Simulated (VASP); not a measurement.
# AlFe3B (Pm-3m) in VASP: notebook

The runs below take AlFe3B through single point, with PBE.

All numbers are computed with VASP 6.6.1; they aren't measurements. Logs are shortened: lines on timing, memory, paths and dates and some standing lists are left out, and cuts for length are marked.

## (1) The cell of the first run

Symmetry: Pm-3m, No. 221, cubic system. The conventional cell has a = 3.822 Å, b = 3.822 Å, c = 3.822 Å, α = 90.00°, β = 90.00°, γ = 90.00°. Within 3.6 Å of Al (site symmetry m-3m) lie 12 Fe at 2.70 Å and 8 B at 3.31 Å. Within 2.5 Å of Fe (site symmetry 4/mmm) lie 2 B at 1.91 Å. B (site symmetry m-3m) has 6 Fe at 1.91 Å within 2.5 Å.

## (2) Single point, PBE, collinear spin

The input, INCAR:

```
PREC = Accurate ; ENCUT = 520
EDIFF = 1E-6 ; ISMEAR = 0
SIGMA = 0.1 ; LREAL = F
LASPH = T ; NELM = 150
ALGO = Normal ; ISIF = 2
LWAVE = F ; LCHARG = F
ISPIN = 2 ; MAGMOM = -0.13 1.52 1.52 1.52 -0.12
LORBIT = 11 ; LMAXMIX = 4
GGA = PE ; NBANDS = 27
```

The input, KPOINTS:

```
regular mesh
0
Gamma
  10 10 10
```

The input, POSCAR:

```
AlFe3B
1.0
    3.8223220000      0.0000000000      0.0000000000
    0.0000000000      3.8223220000      0.0000000000
    0.0000000000      0.0000000000      3.8223220000
Al Fe B
1 3 1
Direct
    0.5000000000      0.5000000000      0.5000000000
    0.5000000000      0.0000000000      0.0000000000
    0.0000000000      0.5000000000      0.0000000000
    0.0000000000      0.0000000000      0.5000000000
    0.0000000000      0.0000000000      0.0000000000
```

Potentials or basis: VASP PAW PBE potentials, release 64 (Al, Fe, B).

On the command line:

```console
$ cat potpaw_PBE.64/Al/POTCAR potpaw_PBE.64/Fe/POTCAR potpaw_PBE.64/B/POTCAR > POTCAR
$ mpirun -np 1 vasp_std > vasp.out
```

OUTCAR:

```text
PREC = Accurate
   ENCUT = 520
   EDIFF = 1E-6
   ISMEAR = 0
   LREAL = F
   LASPH = T
   NELM = 150
   ISIF = 2
   ISPIN = 2
   LORBIT = 11
   GGA = PE

 ion  position               nearest neighbor table
   1  0.500  0.500  0.500-   2 2.70   3 2.70   4 2.70   2 2.70   3 2.70   2 2.70   4 2.70   2 2.70
                             3 2.70   4 2.70   3 2.70   4 2.70
   2  0.500  0.000  0.000-   5 1.91   5 1.91   4 2.70   1 2.70   1 2.70   4 2.70   1 2.70   3 2.70
                             1 2.70   3 2.70   4 2.70   3 2.70   4 2.70   3 2.70
   3  0.000  0.500  0.000-   5 1.91   5 1.91   4 2.70   1 2.70   1 2.70   4 2.70   2 2.70   4 2.70
                             2 2.70   4 2.70   1 2.70   2 2.70   1 2.70   2 2.70
   4  0.000  0.000  0.500-   5 1.91   5 1.91   3 2.70   1 2.70   2 2.70   3 2.70   2 2.70   1 2.70
                             3 2.70   3 2.70   1 2.70   2 2.70   2 2.70   1 2.70
   5  0.000  0.000  0.000-   2 1.91   3 1.91   4 1.91   4 1.91   3 1.91   2 1.91

  LATTYP: Found a simple cubic cell.
 ALAT       =     3.8223220000

  Lattice vectors:

 A1 = (   3.8223220000,   0.0000000000,   0.0000000000)
 A2 = (   0.0000000000,   3.8223220000,   0.0000000000)
 A3 = (   0.0000000000,   0.0000000000,   3.8223220000)

Analysis of symmetry for initial positions (statically):
=====================================================================
 Subroutine PRICEL returns:
 Original cell was already a primitive cell.

 Routine SETGRP: Setting up the symmetry group for a
 simple cubic supercell.

 Subroutine GETGRP returns: Found 48 space group operations
 (whereof 48 operations were pure point group operations)
 out of a pool of 48 trial point group operations.

The static configuration has the point symmetry O_h .

Analysis of symmetry for dynamics (positions and initial velocities):
=====================================================================
 Subroutine PRICEL returns:
 Original cell was already a primitive cell.

 Routine SETGRP: Setting up the symmetry group for a
 simple cubic supercell.

 Subroutine GETGRP returns: Found 48 space group operations
 (whereof 48 operations were pure point group operations)
 out of a pool of 48 trial point group operations.

The dynamic configuration has the point symmetry O_h .

Analysis of structural, dynamic, and magnetic symmetry:
=====================================================================
 Subroutine PRICEL returns:
 Original cell was already a primitive cell.

 Routine SETGRP: Setting up the symmetry group for a
 simple cubic supercell.

 Subroutine GETGRP returns: Found 48 space group operations
 (whereof 48 operations were pure point group operations)
 out of a pool of 48 trial point group operations.

[... 140 lines left out ...]
  volume of cell :       55.84
 maximum number of plane-waves:      1517
   NGX = 15   NGY = 15   NGZ = 15

 number of electron      29.9999947 magnetization       4.1093329

 Free energy of the ion-electron system (eV)
  ---------------------------------------------------
  ext. energy  EPLUGINS =         0.00000000
  ---------------------------------------------------
  free energy    TOTEN  =       -35.91819671 eV

  energy without entropy =      -35.89949413  energy(sigma->0) =      -35.90884542

 E-fermi :   6.5772     XC(G=0): -12.2500

 val. band max:        6.5730694488   @ k =   0.5000   0.5000   0.0000
 cond. band min:       6.5773683810   @ k =   0.1000   0.0000   0.0000
 fundamental gap:      0.0042989321
 Fermi energy:         6.5771617995

 spin component 1

 k-point     1 :       0.0000    0.0000    0.0000
  band No.  band energies     occupation
      1      -4.1730      1.00000
      2      -0.0969      1.00000
      3       3.0762      1.00000
      4       3.0762      1.00000
      5       3.0762      1.00000
      6       3.2754      1.00000
[... 709 lines left out ...]
     26      15.2486      0.00000
     27      15.8111      0.00000

 [... further k-points ...]

 spin component 2

 k-point     1 :       0.0000    0.0000    0.0000
  band No.  band energies     occupation
      1      -4.2028      1.00000
      2       0.1072      1.00000
      3       4.1410      1.00000
      4       4.1410      1.00000
      5       4.2643      1.00000
      6       4.2643      1.00000
[... 709 lines left out ...]
     26      15.4682      0.00000
     27      16.0304      0.00000

 [... further k-points ...]

------------------------ aborting loop because EDIFF is reached ----------------------------------------

  FORCE on cell =-STRESS in cart. coord.  units (eV):
  Direction    XX          YY          ZZ          XY          YZ          ZX
  --------------------------------------------------------------------------------------
  -------------------------------------------------------------------------------------
  Total       -0.2906988     -0.2906988     -0.2906988      0.0000000      0.0000000     -0.0000000
  in kB       -8.3401145     -8.3401145     -8.3401145      0.0000000      0.0000000     -0.0000000
  external PRESSURE =      -8.3401145 kB  Pullay stress =       0.0000000 kB

 VOLUME and BASIS-vectors are now :
 -----------------------------------------------------------------------------
  energy-cutoff  :      520.00
  volume of cell :       55.84
      direct lattice vectors                 reciprocal lattice vectors
     3.822322000  0.000000000  0.000000000     0.261621077  0.000000000  0.000000000
     0.000000000  3.822322000  0.000000000     0.000000000  0.261621077  0.000000000
     0.000000000  0.000000000  3.822322000     0.000000000  0.000000000  0.261621077

 POSITION                                       TOTAL-FORCE (eV/Angst)
 -----------------------------------------------------------------------------------
      1.91116      1.91116      1.91116         0.000000      0.000000      0.000000
      1.91116      0.00000      0.00000         0.000000      0.000000      0.000000
      0.00000      1.91116      0.00000         0.000000      0.000000      0.000000
      0.00000      0.00000      1.91116         0.000000      0.000000      0.000000
      0.00000      0.00000      0.00000         0.000000      0.000000      0.000000
 -----------------------------------------------------------------------------------
    total drift:                               -0.000000      0.000000     -0.000000

  FREE ENERGIE OF THE ION-ELECTRON SYSTEM (eV)
  ---------------------------------------------------
  free  energy   TOTEN  =       -35.9181967054 eV

  energy  without entropy=      -35.8994941346  energy(sigma->0) =      -35.90884542

 total charge

# of ion       s       p       d       tot
------------------------------------------
    1        0.388   0.351   0.000   0.739
    2        0.445   0.604   6.402   7.452
    3        0.445   0.604   6.402   7.452
    4        0.445   0.604   6.402   7.452
    5        0.812   1.313   0.000   2.125
--------------------------------------------------
tot          2.537   3.476  19.207  25.220

 magnetization (x)

# of ion       s       p       d       tot
------------------------------------------
    1       -0.019  -0.048   0.000  -0.066
    2       -0.005  -0.024   1.507   1.478
    3       -0.005  -0.024   1.507   1.478
    4       -0.005  -0.024   1.507   1.478
    5       -0.020  -0.112   0.000  -0.132
--------------------------------------------------
tot         -0.054  -0.231   4.521   4.236
```

OSZICAR:

```text
N       E                     dE             d eps       ncg     rms          rms(c)
DAV:   1     0.192388634623E+03    0.19239E+03   -0.12628E+04  6056   0.127E+03
DAV:   2    -0.304935786383E+02   -0.22288E+03   -0.20489E+03  6051   0.281E+02
DAV:   3    -0.440648008010E+02   -0.13571E+02   -0.12640E+02  6850   0.864E+01
DAV:   4    -0.444204281468E+02   -0.35563E+00   -0.35320E+00  6997   0.137E+01
DAV:   5    -0.444275700514E+02   -0.71419E-02   -0.71409E-02  6948   0.173E+00    0.288E+01
DAV:   6    -0.415068370086E+02    0.29207E+01   -0.55826E+01  7823   0.121E+02    0.234E+01
DAV:   7    -0.360307351607E+02    0.54761E+01   -0.20301E+01  7325   0.733E+01    0.663E+00
DAV:   8    -0.359540172907E+02    0.76718E-01   -0.84278E-01  7423   0.760E+00    0.285E+00
DAV:   9    -0.359276872684E+02    0.26330E-01   -0.60999E-02  8703   0.296E+00    0.114E+00
DAV:  10    -0.359178090945E+02    0.98782E-02   -0.19798E-02  8691   0.153E+00    0.448E-01
DAV:  11    -0.359182926539E+02   -0.48356E-03   -0.18398E-03  7367   0.443E-01    0.288E-01
DAV:  12    -0.359181683221E+02    0.12433E-03   -0.95576E-04  8638   0.271E-01    0.104E-01
DAV:  13    -0.359181927685E+02   -0.24446E-04   -0.62616E-05  7241   0.654E-02    0.420E-02
DAV:  14    -0.359181949784E+02   -0.22099E-05   -0.18384E-05  8681   0.429E-02    0.230E-02
DAV:  15    -0.359181970560E+02   -0.20776E-05   -0.30421E-06  5687   0.214E-02    0.744E-03
DAV:  16    -0.359181967054E+02    0.35055E-06   -0.52709E-07  3222   0.601E-03
   1 F= -.35918197E+02 E0= -.35908845E+02  d E =-.187026E-01  mag=     4.1095
```

Run time: 83 s. Hardware: 1 thread of Intel Xeon 6975P-C (Granite Rapids), shared host; peak memory 0.26 GiB.

Results:

```yaml
Free_energy: -35.9182 eV
Pressure: -0.8 GPa
Net_moment: 4.11 μB per cell
Site_moments: Al -0.07; Fe +1.48; B -0.13 μB
Valence_electrons_inside_the_program's_atomic_spheres: Al 0.74; Fe 7.45; B 2.12
```

## (3) Single point, PBE, collinear spin, ferromagnetic start

The input, INCAR:

```
SYSTEM = AlFe3B
  ALGO = Normal
  EDIFF = 1E-6
  ENCUT = 520
  GGA = PE
  ISIF = 2
  ISMEAR = 0
  ISPIN = 2
  LASPH = .True.
  LCHARG = .False.
  LMAXMIX = 4
  LORBIT = 11
  LREAL = .False.
  LWAVE = .False.
  MAGMOM = 0 4 4 4 0
  NBANDS = 27
  NELM = 150
  PREC = Accurate
  SIGMA = 0.1
```

The input, KPOINTS:

```
k-points
0
Gamma
  10 10 10
  0 0 0
```

POSCAR is that of step 2.

Potentials or basis: VASP PAW PBE potentials, release 64 (Al, Fe, B).

On the command line:

```console
$ cat potpaw_PBE.64/Al/POTCAR potpaw_PBE.64/Fe/POTCAR potpaw_PBE.64/B/POTCAR > POTCAR
$ mpirun -np 1 vasp_std > vasp.out
```

OUTCAR:

```text
SYSTEM = AlFe3B
   EDIFF = 1E-6
   ENCUT = 520
   GGA = PE
   ISIF = 2
   ISMEAR = 0
   ISPIN = 2
   LASPH = .True.
   LORBIT = 11
   LREAL = .False.
   NELM = 150
   PREC = Accurate

 ion  position               nearest neighbor table
   1  0.500  0.500  0.500-   2 2.70   3 2.70   4 2.70   2 2.70   3 2.70   2 2.70   4 2.70   2 2.70
                             3 2.70   4 2.70   3 2.70   4 2.70
   2  0.500  0.000  0.000-   5 1.91   5 1.91   4 2.70   1 2.70   1 2.70   4 2.70   1 2.70   3 2.70
                             1 2.70   3 2.70   4 2.70   3 2.70   4 2.70   3 2.70
   3  0.000  0.500  0.000-   5 1.91   5 1.91   4 2.70   1 2.70   1 2.70   4 2.70   2 2.70   4 2.70
                             2 2.70   4 2.70   1 2.70   2 2.70   1 2.70   2 2.70
   4  0.000  0.000  0.500-   5 1.91   5 1.91   3 2.70   1 2.70   2 2.70   3 2.70   2 2.70   1 2.70
                             3 2.70   3 2.70   1 2.70   2 2.70   2 2.70   1 2.70
   5  0.000  0.000  0.000-   2 1.91   3 1.91   4 1.91   4 1.91   3 1.91   2 1.91

  LATTYP: Found a simple cubic cell.
 ALAT       =     3.8223220000

  Lattice vectors:

 A1 = (   3.8223220000,   0.0000000000,   0.0000000000)
[... 1659 lines left out ...]
  -------------------------------------------------------------------------------------
  Total       -0.2967048     -0.2967048     -0.2967048      0.0000000      0.0000000      0.0000000
  in kB       -8.5124247     -8.5124247     -8.5124247      0.0000000      0.0000000      0.0000000
  external PRESSURE =      -8.5124247 kB  Pullay stress =       0.0000000 kB

 VOLUME and BASIS-vectors are now :
 -----------------------------------------------------------------------------
  energy-cutoff  :      520.00
  volume of cell :       55.84
      direct lattice vectors                 reciprocal lattice vectors
     3.822322000  0.000000000  0.000000000     0.261621077  0.000000000  0.000000000
     0.000000000  3.822322000  0.000000000     0.000000000  0.261621077  0.000000000
     0.000000000  0.000000000  3.822322000     0.000000000  0.000000000  0.261621077

 POSITION                                       TOTAL-FORCE (eV/Angst)
 -----------------------------------------------------------------------------------
      1.91116      1.91116      1.91116         0.000000      0.000000      0.000000
      1.91116      0.00000      0.00000         0.000000      0.000000      0.000000
      0.00000      1.91116      0.00000         0.000000      0.000000      0.000000
      0.00000      0.00000      1.91116         0.000000      0.000000      0.000000
      0.00000      0.00000      0.00000         0.000000      0.000000      0.000000
 -----------------------------------------------------------------------------------
    total drift:                               -0.000000      0.000000     -0.000000

  FREE ENERGIE OF THE ION-ELECTRON SYSTEM (eV)
  ---------------------------------------------------
  free  energy   TOTEN  =       -35.9181970025 eV

  energy  without entropy=      -35.8994969211  energy(sigma->0) =      -35.90884696

 total charge

# of ion       s       p       d       tot
------------------------------------------
    1        0.388   0.351   0.000   0.739
    2        0.445   0.604   6.402   7.452
    3        0.445   0.604   6.402   7.452
    4        0.445   0.604   6.402   7.452
    5        0.812   1.313   0.000   2.126
--------------------------------------------------
tot          2.537   3.476  19.207  25.220

 magnetization (x)

# of ion       s       p       d       tot
------------------------------------------
    1       -0.019  -0.048   0.000  -0.066
    2       -0.005  -0.024   1.507   1.478
    3       -0.005  -0.024   1.507   1.478
    4       -0.005  -0.024   1.507   1.478
    5       -0.020  -0.112   0.000  -0.132
--------------------------------------------------
tot         -0.054  -0.231   4.521   4.236
```

OSZICAR:

```text
N       E                     dE             d eps       ncg     rms          rms(c)
DAV:   1     0.194922270335E+03    0.19492E+03   -0.13412E+04  6056   0.133E+03
DAV:   2    -0.285626744419E+02   -0.22348E+03   -0.20856E+03  6054   0.282E+02
DAV:   3    -0.421809104474E+02   -0.13618E+02   -0.12950E+02  6830   0.870E+01
DAV:   4    -0.425367356867E+02   -0.35583E+00   -0.35348E+00  7045   0.137E+01
DAV:   5    -0.425436620872E+02   -0.69264E-02   -0.69253E-02  6989   0.169E+00    0.310E+01
DAV:   6    -0.395400329571E+02    0.30036E+01   -0.47124E+01  7906   0.110E+02    0.196E+01
DAV:   7    -0.360822268335E+02    0.34578E+01   -0.16335E+01  7326   0.657E+01    0.855E+00
DAV:   8    -0.359811208812E+02    0.10111E+00   -0.69792E-01  7814   0.824E+00    0.262E+00
DAV:   9    -0.359320520849E+02    0.49069E-01   -0.62694E-02  8493   0.346E+00    0.137E+00
DAV:  10    -0.359195573953E+02    0.12495E-01   -0.94698E-03  6811   0.813E-01    0.426E-01
DAV:  11    -0.359182127028E+02    0.13447E-02   -0.14702E-03  7439   0.366E-01    0.102E-01
DAV:  12    -0.359181929067E+02    0.19796E-04   -0.13333E-04  7271   0.911E-02    0.526E-02
DAV:  13    -0.359181989771E+02   -0.60703E-05   -0.18442E-05  7525   0.349E-02    0.202E-02
DAV:  14    -0.359181976378E+02    0.13393E-05   -0.33297E-06  5999   0.194E-02    0.696E-03
DAV:  15    -0.359181970025E+02    0.63531E-06   -0.60638E-07  3472   0.790E-03
   1 F= -.35918197E+02 E0= -.35908847E+02  d E =-.187001E-01  mag=     4.1092
```

It took 1.9 min on 1 thread of Intel Xeon Platinum 8488C (Sapphire Rapids), shared host; peak memory 0.26 GiB.

What came out:

- Free energy: -35.9182 eV
- Pressure: -0.9 GPa
- Net moment: 4.11 μB per cell
- Site moments: Al -0.07; Fe +1.48; B -0.13 μB
- Valence electrons inside the program's atomic spheres: Al 0.74; Fe 7.45; B 2.13
